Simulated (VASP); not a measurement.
Input of a VASP 6.6.1 run:

Contents of INCAR:

```
SYSTEM = B3C2
ALGO = Normal
EDIFF = 1E-7
ENCUT = 520
GGA = PE
ISIF = 2
ISMEAR = 0
LASPH = .TRUE.
LCHARG = .TRUE.
LELF = .TRUE.
LREAL = .FALSE.
LVHAR = .TRUE.
LWAVE = .FALSE.
NBANDS = 28
NELM = 60
PREC = Accurate
SIGMA = 0.2
```

File KPOINTS:

```
k-points
0
G
  8 6 8
  0 0 0
```

File POSCAR:

```
B3C2
1.0
    1.3696111115      2.3722360317      0.0000000000
   -4.1088333345      2.3722360317      0.0000000000
    0.0000000000     -1.5814906878      7.2212890586
B C
6 4
Direct
    0.6081566664      0.2027188888      0.2163133328
    0.1081566664      0.7027188888      0.2163133328
    0.8918433336      0.2972811112      0.7836866672
    0.3918433336      0.7972811112      0.7836866672
    0.5000000000      0.5000000000      0.0000000000
    0.0000000000      0.0000000000      0.0000000000
    0.3946039481      0.4648679827      0.7892078962
    0.8946039481      0.9648679827      0.7892078962
    0.1053960519      0.0351320173      0.2107921038
    0.6053960519      0.5351320173      0.2107921038
```

Potentials or basis: VASP PAW PBE potentials, release 64 (B, C).

Command:

```sh
$ cat potpaw_PBE.64/B/POTCAR potpaw_PBE.64/C/POTCAR > POTCAR
$ mpirun -np 1 vasp_std > vasp.out
```

Estimate the band gap on the k mesh.

zero (bands 17 and 18 overlap by 4.09 eV).

What does it give for the largest force?

0.064 eV/Å.

Stress tensor (GPa, compression positive):
```
 0.21 -0.14 -0.16
-0.14  0.05  0.09
-0.16  0.09  0.18
```

Caveat: this functional lacks dispersion, which binds layers or chains, so the pressure and a relaxed spacing across them are unreliable.

Cost: the PBE single point behind this (10 atoms in its input) took 3.3 min of wall time on one MPI rank of Intel Xeon Platinum 8488C (Sapphire Rapids). The host was shared, so the time is rough.
